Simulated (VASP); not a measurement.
# C (Fmmm) in VASP: further runs

C is run at these levels: PBE+D3(BJ); tasks: single point.

Everything below comes from runs of VASP 6.6.1. Logs are shortened: lines on timing, memory, paths and dates and some standing lists are left out, and cuts for length are marked.

**1. The cell of the first run**

It takes space group Fmmm (No. 69, orthorhombic). Conventional cell: a = 2.580 Å, b = 3.897 Å, c = 7.112 Å, α = 90.00°, β = 90.00°, γ = 90.00°. Within 1.7 Å of C (site symmetry m2m) lie 3 C at 1.30 to 1.44 Å.

**2. Single point, PBE+D3(BJ) (8.94 Å³/atom)**

Contents of INCAR:

```
ALGO = Normal
EDIFF = 1E-7
ENCUT = 520
GGA = PE
ISIF = 2
ISMEAR = 0
IVDW = 12
LASPH = True
LCHARG = False
LREAL = False
LWAVE = False
NBANDS = 11
NELM = 60
PREC = Accurate
SIGMA = 0.03
```

Contents of KPOINTS:

```
k-points
0
Gamma
  18 18 18
```

Contents of POSCAR:

```
C
1.0
    0.0000000000      1.9484628515      3.5560650846
    1.2901718342      0.0000000000      3.5560650846
    1.2901718342      1.9484628515      0.0000000000
C
2
Direct
    0.1666966007      0.8333033993      0.1666966007
    0.8333033993      0.1666966007      0.8333033993
```

Potentials or basis: VASP PAW PBE potentials, release 64 (C).

Started as:

```
$ cat potpaw_PBE.64/C/POTCAR > POTCAR
$ mpirun -np 1 vasp_std > vasp.out
```

OUTCAR:

```text
EDIFF = 1E-7
   ENCUT = 520
   GGA = PE
   ISIF = 2
   ISMEAR = 0
   IVDW = 12
   LASPH = True
   LREAL = False
   NELM = 60
   PREC = Accurate
 IVDW          = 12

 ion  position               nearest neighbor table
   1  0.167  0.833  0.167-   2 1.30   2 1.44   2 1.44
   2  0.833  0.167  0.833-   1 1.30   1 1.44   1 1.44

  LATTYP: Found a face centered orthorhombic cell.
 ALAT       =     2.5803436684
 B/A-ratio  =     1.5102351484
 C/A-ratio  =     2.7562724517

  Lattice vectors:

 A1 = (   0.0000000000,   1.9484628515,   3.5560650846)
 A2 = (   1.2901718342,   0.0000000000,   3.5560650846)
 A3 = (   1.2901718342,   1.9484628515,   0.0000000000)

Analysis of symmetry for initial positions (statically):
=====================================================================
 Subroutine PRICEL returns:
 Original cell was already a primitive cell.

 Routine SETGRP: Setting up the symmetry group for a
 face centered orthorhombic supercell.

 Subroutine GETGRP returns: Found  8 space group operations
 (whereof  8 operations were pure point group operations)
 out of a pool of  8 trial point group operations.

The static configuration has the point symmetry D_2h.

Analysis of symmetry for dynamics (positions and initial velocities):
=====================================================================
 Subroutine PRICEL returns:
 Original cell was already a primitive cell.

 Routine SETGRP: Setting up the symmetry group for a
 face centered orthorhombic supercell.

 Subroutine GETGRP returns: Found  8 space group operations
 (whereof  8 operations were pure point group operations)
 out of a pool of  8 trial point group operations.

The dynamic configuration has the point symmetry D_2h.

 Subroutine INISYM returns: Found  8 space group operations
 (whereof  8 operations are pure point group operations),
 and found     1 'primitive' translations

----------------------------------------------------------------------------------------

                                     Primitive cell

  volume of cell :      17.8788

  direct lattice vectors                    reciprocal lattice vectors
     0.000000000  1.948462851  3.556065085    -0.387545276  0.256612539  0.140604851
     1.290171834  0.000000000  3.556065085     0.387545276 -0.256612539  0.140604851
     1.290171834  1.948462851  0.000000000     0.387545276  0.256612539 -0.140604851

  length of vectors
     4.054886727  3.782874865  2.336889138     0.485603810  0.485603810  0.485603810

  position of ions in fractional coordinates (direct lattice)
     0.166696601  0.833303399  0.166696601
     0.833303399  0.166696601  0.833303399

  ion indices of the primitive-cell ions
   primitive index   ion index
                 1           1
                 2           2

----------------------------------------------------------------------------------------

 KPOINTS: k-points

Automatic generation of k-mesh.
 Grid dimensions read from file:
 generate k-points for:   18   18   18

 Generating k-lattice:

  Cartesian coordinates                     Fractional coordinates (reciprocal lattice)
    -0.021530293  0.014256252  0.007811381     0.055555556 -0.000000000 -0.000000000
     0.021530293 -0.014256252  0.007811381     0.000000000  0.055555556  0.000000000
     0.021530293  0.014256252 -0.007811381     0.000000000  0.000000000  0.055555556

  Length of vectors
     0.026977989  0.026977989  0.026977989

  Shift w.r.t. Gamma in fractional coordinates (k-lattice)
     0.000000000  0.000000000  0.000000000

 Subroutine IBZKPT returns following result:
 ===========================================

 Found    865 irreducible k-points:

 Following reciprocal coordinates:
            Coordinates               Weight
  0.000000  0.000000  0.000000      1.000000
  0.055556  0.000000  0.000000      8.000000
  0.111111  0.000000  0.000000      8.000000
  0.166667 -0.000000 -0.000000      8.000000
  0.222222 -0.000000 -0.000000      8.000000
  0.277778  0.000000  0.000000      8.000000
[... 16 lines left out ...]
 -0.277778  0.055556  0.000000      8.000000
 -0.222222  0.055556  0.000000      8.000000
 [... further k-points ...]
   k-points           NKPTS =    865   k-points in BZ     NKDIM =    865   number of bands    NBANDS=     11
   number of dos      NEDOS =    301   number of ions     NIONS =      2
   total plane-waves  NPLWV =  15120
   dimension x,y,z NGX =    30 NGY =   28 NGZ =   18
   dimension x,y,z NGXF=    60 NGYF=   56 NGZF=   36
   ions per type =               2
   NGX,Y,Z   is equivalent  to a cutoff of  12.30, 12.31, 12.81 a.u.
   NGXF,Y,Z  is equivalent  to a cutoff of  24.60, 24.61, 25.61 a.u.
 SYSTEM =  unknown system
   PREC   = accura    normal or accurate (medium, high low for compatibility)
   ISTART =      0    job   : 0-new  1-cont  2-samecut
   ICHARG =      2    charge: 1-file 2-atom 10-const
   ISPIN  =      1    spin polarized calculation?
   LNONCOLLINEAR =      F non collinear calculations
   LSORBIT =      F    spin-orbit coupling
   LASPH  =      T    aspherical Exc in radial PAW
   ENCUT  =  520.0 eV  38.22 Ry    6.18 a.u.   7.54  7.03  4.35*2*pi/ulx,y,z
   NELM   =     60;   NELMIN=  2; NELMDL= -5     # of ELM steps
   EDIFF  = 0.1E-06   stopping-criterion for ELM
   LREAL  =      F    real-space projection
   EDIFFG = 0.1E-05   stopping-criterion for IOM
   NSW    =      0    number of steps for IOM
   IBRION =     -1    ionic relax: 0-MD 1-quasi-New 2-CG
   NFREE  =      0    steps in history (QN), initial steepest desc. (CG)
   ISIF   =      2    stress and relaxation
   ISYM   =      2    0-nonsym 1-usesym 2-fastsym
   POTIM  = 0.5000    time-step for ionic-motion
   TEBEG  =    0.0;   TEEND  =   0.0 temperature during run
   PSTRESS=    0.0 pullay stress
   NELECT =       8.0000    total number of electrons
   NUPDOWN=      -1.0000    fix difference up-down
   EMIN   =  10.00;   EMAX   =-10.00  energy-range for DOS
   EFERMI =   0.00;   METHOD = LEGACY
   ISMEAR =     0;   SIGMA  =   0.03  broadening in eV -4-tet -1-fermi 0-gaus
   EFERMI_NEDOS =   21; number of points for ismear=-14 and -15
   IALGO  =     38    algorithm
   IMIX   =      4    mixing-type and parameters
     AMIX     =   0.40;   BMIX     =  1.00
     AMIX_MAG =   1.60;   BMIX_MAG =  1.00
  volume/ion in A,a.u.               =       8.94        60.33
  Fermi-wavevector in a.u.,A,eV,Ry     =   1.252156  2.366231 21.332495  1.567894
  Thomas-Fermi vector in A             =   2.386069
   LORBIT       =      0    0 simple, 1 ext, 2 COOP (PROOUT), +10 PAW based schemes
   GGA     = PE    functional components
   LHFCALC =     F    Hartree Fock is set to
   AEXX    =    0.0000 exact exchange contribution
   IVDW    =    12    specifies the selected vdW correction
   LEPSILON=     F    determine dielectric tensor
   LRPA    =     F    only Hartree local field effects (RPA)
 non-spin polarized calculation
 Gauss-broadening in eV      SIGMA  =   0.03
  energy-cutoff  :      520.00
  volume of cell :       17.88
 maximum number of plane-waves:       499
   NGX = 15   NGY = 15   NGZ =  9

 number of electron       8.0000001 magnetization

 Free energy of the ion-electron system (eV)
  ---------------------------------------------------
  ext. energy  EPLUGINS =         0.00000000
  ---------------------------------------------------
  free energy    TOTEN  =       -17.84889742 eV

  energy without entropy =      -17.84889343  energy(sigma->0) =      -17.84889542

 E-fermi :   4.9877     XC(G=0): -10.0501

 val. band max:        4.9542216055   @ k =   0.5000  -0.1111   0.3889
 cond. band min:       5.0314123436   @ k =   0.0000   0.3889   0.3889
 fundamental gap:      0.0771907381
 Fermi energy:         4.9877479761

 k-point     1 :       0.0000    0.0000    0.0000
  band No.  band energies     occupation
      1     -15.5945      2.00000
      2      -2.7675      2.00000
      3       1.6160      2.00000
      4       1.6540      2.00000
      5       8.2178      0.00000
      6      11.9075      0.00000
      7      13.5017      0.00000
      8      16.6617      0.00000
      9      20.8366      0.00000
     10      27.7666      0.00000
     11      28.7860      0.00000

 k-point     2 :       0.0556    0.0000    0.0000
  band No.  band energies     occupation
      1     -15.5217      2.00000
      2      -2.6968      2.00000
      3       1.2652      2.00000
      4       1.5280      2.00000
      5       8.3296      0.00000
      6      12.1920      0.00000
      7      13.7266      0.00000
      8      16.3656      0.00000
      9      20.8583      0.00000
     10      27.4506      0.00000
     11      29.0043      0.00000

 k-point     3 :       0.1111    0.0000    0.0000
  band No.  band energies     occupation
      1     -15.3040      2.00000
      2      -2.4848      2.00000
      3       0.2993      2.00000
      4       1.2246      2.00000
      5       8.6730      0.00000
      6      12.8820      0.00000
      7      14.3553      0.00000
      8      15.5256      0.00000
      9      20.9860      0.00000
     10      26.5517      0.00000
     11      29.5775      0.00000

 k-point     4 :       0.1667   -0.0000   -0.0000
  band No.  band energies     occupation
      1     -14.9428      2.00000
      2      -2.1325      2.00000
      3      -1.0226      2.00000
      4       0.8028      2.00000
      5       9.2521      0.00000
      6      13.6523      0.00000
      7      14.2626      0.00000
      8      15.2928      0.00000
      9      21.3567      0.00000
     10      25.4039      0.00000
     11      29.8154      0.00000

 k-point     5 :       0.2222   -0.0000   -0.0000
  band No.  band energies     occupation
      1     -14.4407      2.00000
      2      -2.5086      2.00000
      3      -1.6416      2.00000
      4       0.3393      2.00000
      5      10.0483      0.00000
      6      12.7536      0.00000
      7      14.2330      0.00000
      8      16.4491      0.00000
      9      22.0453      0.00000
     10      24.3114      0.00000
     11      29.2630      0.00000
[... 211 lines left out ...]
 k-point    21 :      -0.3889    0.0556   -0.0000
  band No.  band energies     occupation
      1     -11.2457      2.00000
      2      -8.2158      2.00000
      3      -0.9537      2.00000
      4       1.2955      2.00000
      5       6.7670      0.00000
      6      14.2927      0.00000
      7      15.0548      0.00000
      8      19.2245      0.00000
      9      22.1961      0.00000
     10      24.2686      0.00000
     11      27.3327      0.00000

 k-point    22 :      -0.3333    0.0556   -0.0000
  band No.  band energies     occupation
      1     -12.1773      2.00000
      2      -6.9531      2.00000
      3      -0.7743      2.00000
      4       0.6480      2.00000
      5       7.8707      0.00000
      6      13.1674      0.00000
      7      14.6922      0.00000
      8      19.9648      0.00000
      9      21.5895      0.00000
     10      24.4798      0.00000
     11      27.5560      0.00000

 k-point    23 :      -0.2778    0.0556    0.0000
  band No.  band energies     occupation
      1     -13.0547      2.00000
      2      -5.5320      2.00000
      3      -0.4871      2.00000
      4      -0.1225      2.00000
      5       9.3383      0.00000
      6      11.8591      0.00000
      7      14.6516      0.00000
      8      19.0994      0.00000
      9      22.2155      0.00000
     10      24.0380      0.00000
     11      28.1030      0.00000

 k-point    24 :      -0.2222    0.0556    0.0000
  band No.  band energies     occupation
      1     -13.8195      2.00000
      2      -4.0312      2.00000
      3      -0.8647      2.00000
      4      -0.1040      2.00000
      5      10.5552      0.00000
      6      11.1328      0.00000
      7      14.5417      0.00000
      8      17.7731      0.00000
      9      22.9172      0.00000
     10      23.3571      0.00000
     11      28.9195      0.00000

 [... further k-points ...]

------------------------ aborting loop because EDIFF is reached ----------------------------------------

 Edisp (eV)   -0.27990

 E8    (eV) :    -0.0787

  FORCE on cell =-STRESS in cart. coord.  units (eV):
  Direction    XX          YY          ZZ          XY          YZ          ZX
  --------------------------------------------------------------------------------------
  -------------------------------------------------------------------------------------
  Total      -3.04115    12.20056    -0.15152    -0.00000     0.00000     0.00000
  in kB    -272.52693  1093.32962   -13.57791    -0.00000     0.00000     0.00000
  external pressure =      269.07 kB  Pullay stress =        0.00 kB

 VOLUME and BASIS-vectors are now :
 -----------------------------------------------------------------------------
  energy-cutoff  :      520.00
  volume of cell :       17.88
      direct lattice vectors                 reciprocal lattice vectors
     0.000000000  1.948462851  3.556065085    -0.387545276  0.256612539  0.140604851
     1.290171834  0.000000000  3.556065085     0.387545276 -0.256612539  0.140604851
     1.290171834  1.948462851  0.000000000     0.387545276  0.256612539 -0.140604851

 POSITION                                       TOTAL-FORCE (eV/Angst)
 -----------------------------------------------------------------------------------
      1.29017      0.64960      3.55607         0.000000      3.142443      0.000000
      1.29017      3.24732      3.55607         0.000000     -3.142443      0.000000
 -----------------------------------------------------------------------------------
    total drift:                                0.000000      0.000000     -0.000000

  FREE ENERGIE OF THE ION-ELECTRON SYSTEM (eV)
  ---------------------------------------------------
  free  energy   TOTEN  =       -18.1287989587 eV

  energy  without entropy=      -18.1287949705  energy(sigma->0) =      -18.12879696
```

Run time: 5.6 min. Hardware: 1 thread of Intel Xeon Platinum 8259CL at 2.50GHz (Skylake/Cascade Lake), shared host; peak memory 0.26 GiB.

Results:

- Free energy: -18.1288 eV
- Pressure: 26.9 GPa
- Largest force: 3.142 eV/Å
- Dispersion energy per atom: -0.140 eV

Forces in eV/Å, atoms in the order of the input:
```
C    0.000  3.142  0.000
C    0.000 -3.142  0.000
```

Stress tensor (GPa, compression positive):
```
-27.25   0.00   0.00
  0.00 109.33   0.00
  0.00   0.00  -1.36
```

Caveat: the stress differs along the axes, from -27 to 109 GPa; forces of over 1 eV/Å act on the atoms, so gaps and moduli don't describe the material at rest.

**3. Single point, PBE+D3(BJ) (8.94 Å³/atom)**

INCAR: that of step 2 with these lines changed.

```diff
@@ -1,3 +1,3 @@
 ALGO = Normal
-EDIFF = 1E-7
+EDIFF = 1E-6
 ENCUT = 520
```

KPOINTS is that of step 2.

Contents of POSCAR:

```
C
1.0
    0.0000000000      2.1997560154      3.3467903578
    1.2142451141      0.0000000000      3.3467903578
    1.2142451141      2.1997560154      0.0000000000
C
2
Direct
    0.1666966007      0.8333033993      0.1666966007
    0.8333033993      0.1666966007      0.8333033993
```

Potentials or basis: VASP PAW PBE potentials, release 64 (C).

Started as:

```
$ cat potpaw_PBE.64/C/POTCAR > POTCAR
$ mpirun -np 1 vasp_std > vasp.out
```

OUTCAR:

```text
EDIFF = 1E-6
   ENCUT = 520
   GGA = PE
   ISIF = 2
   ISMEAR = 0
   IVDW = 12
   LASPH = True
   LREAL = False
   NELM = 60
   PREC = Accurate
 IVDW          = 12

 ion  position               nearest neighbor table
   1  0.167  0.833  0.167-   2 1.42   2 1.42   2 1.47
   2  0.833  0.167  0.833-   1 1.42   1 1.42   1 1.47

  LATTYP: Found a face centered orthorhombic cell.
 ALAT       =     2.4284902282
 B/A-ratio  =     1.8116243499
 C/A-ratio  =     2.7562724519

  Lattice vectors:

 A1 = (   0.0000000000,   2.1997560154,   3.3467903578)
 A2 = (   1.2142451141,   0.0000000000,   3.3467903578)
 A3 = (   1.2142451141,   2.1997560154,   0.0000000000)

Analysis of symmetry for initial positions (statically):
=====================================================================
 Subroutine PRICEL returns:
 Original cell was already a primitive cell.

 Routine SETGRP: Setting up the symmetry group for a
 face centered orthorhombic supercell.

 Subroutine GETGRP returns: Found  8 space group operations
 (whereof  8 operations were pure point group operations)
[... 175 lines left out ...]
      2      -1.8059      2.00000
      3       1.4271      2.00000
      4       1.6930      2.00000
      5       8.9664      0.00000
      6      12.0215      0.00000
      7      13.3372      0.00000
      8      15.7060      0.00000
      9      16.9458      0.00000
     10      26.9217      0.00000
     11      30.3330      0.00000
[... 309 lines left out ...]
 k-point    24 :      -0.2222    0.0556    0.0000
  band No.  band energies     occupation
      1     -13.0532      2.00000
      2      -3.3334      2.00000
      3      -0.8584      2.00000
      4       0.0752      2.00000
      5      10.6688      0.00000
      6      11.4548      0.00000
      7      12.0207      0.00000
      8      18.2674      0.00000
      9      20.9177      0.00000
     10      22.7530      0.00000
     11      27.2155      0.00000

 [... further k-points ...]

------------------------ aborting loop because EDIFF is reached ----------------------------------------

 Edisp (eV)   -0.31191

 E8    (eV) :    -0.0884

  FORCE on cell =-STRESS in cart. coord.  units (eV):
  Direction    XX          YY          ZZ          XY          YZ          ZX
  --------------------------------------------------------------------------------------
  -------------------------------------------------------------------------------------
  Total       1.33346    -3.16441     0.07623     0.00000     0.00000     0.00000
  in kB     119.49529  -283.57263     6.83129     0.00000     0.00000     0.00000
  external pressure =      -52.42 kB  Pullay stress =        0.00 kB

 VOLUME and BASIS-vectors are now :
 -----------------------------------------------------------------------------
  energy-cutoff  :      520.00
  volume of cell :       17.88
      direct lattice vectors                 reciprocal lattice vectors
     0.000000000  2.199756015  3.346790358    -0.411778474  0.227297935  0.149396869
     1.214245114  0.000000000  3.346790358     0.411778474 -0.227297935  0.149396869
     1.214245114  2.199756015  0.000000000     0.411778474  0.227297935 -0.149396869

 POSITION                                       TOTAL-FORCE (eV/Angst)
 -----------------------------------------------------------------------------------
      1.21425      0.73338      3.34679         0.000000     -0.377437      0.000000
      1.21425      3.66613      3.34679         0.000000      0.377437      0.000000
 -----------------------------------------------------------------------------------
    total drift:                                0.000000      0.000000     -0.000000

  FREE ENERGIE OF THE ION-ELECTRON SYSTEM (eV)
  ---------------------------------------------------
  free  energy   TOTEN  =       -18.6735544709 eV

  energy  without entropy=      -18.6735448871  energy(sigma->0) =      -18.67354968
```

stdout:

```text
POSCAR found type information on POSCAR C
 POSCAR found :  1 types and       2 ions
 scaLAPACK will be used
 LDA part: xc-table for (Slater+PW92), standard interpolation
 POSCAR, INCAR and KPOINTS ok, starting setup
 FFT: planning ... GRIDC
 FFT: planning ... GRID_SOFT
 FFT: planning ... GRID
 WAVECAR not read
 entering main loop
```

It took 4.4 min on 1 thread of Intel Xeon Platinum 8259CL at 2.50GHz (Skylake/Cascade Lake), shared host; peak memory 0.26 GiB.

What came out:

```yaml
Free_energy: -18.6736 eV
Pressure: -5.2 GPa
Largest_force: 0.377 eV/Å
Dispersion_energy_per_atom: -0.156 eV
```

Forces on the atoms (eV/Å):
```
C    0.000 -0.377  0.000
C    0.000  0.377  0.000
```

Stress tensor (GPa, compression positive):
```
 11.95   0.00   0.00
  0.00 -28.36   0.00
  0.00   0.00   0.68
```

Caveat: the stress differs along the axes, from -28 to 12 GPa.

(Part 1 of 2 ends here.)
